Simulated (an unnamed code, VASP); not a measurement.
Si in VASP and in the unnamed code

```
CELL_PARAMETERS angstrom
2.64212 0.00000 0.00000
-1.32106 2.28814 0.00000
0.00000 0.00000 2.49691
ATOMIC_POSITIONS crystal
Si 0.00000 0.00000 0.00000
```

Alike in both runs: task single point; functional PBE; k mesh 30 × 30 × 26; occupations gaussian, width 0.15 eV; no spin polarisation.

```csv
,VASP,unnamed code
version,VASP 6.6.1,unnamed code
potentials or method,"VASP PAW PBE potentials, release 64 (Si)","scalar-relativistic, plane waves, PAW"
plane-wave cutoff (eV),520,420
valence electrons in the cell,4,4
```

|  | VASP | unnamed code | unnamed code less VASP |
| --- | --- | --- | --- |
| gap on the k mesh at the Fermi level (eV) | none | none | - |
| pressure (GPa) | -0.1 | 0.0 | +0.05 |
| traceless stress, the component that is largest in VASP (GPa) | -1.19 | -1.19 | -0.002 |

A gap of «none» marks a metal or a gap that the smearing closes.

Cost of the runs:

- unnamed code: 3.7 s of wall time on 1 thread of an Intel Xeon 6975P-C (Granite Rapids), started by `dft run input.yaml --threads 1 --pin off --max-ram 2560MiB --backend cpu --events-out ev --progress --plain --runs-dir out`.

Each time is that of a single run on a host shared with other jobs, which can slow it. A run may also have computed things that aren't shown. The unnamed code was a development build.
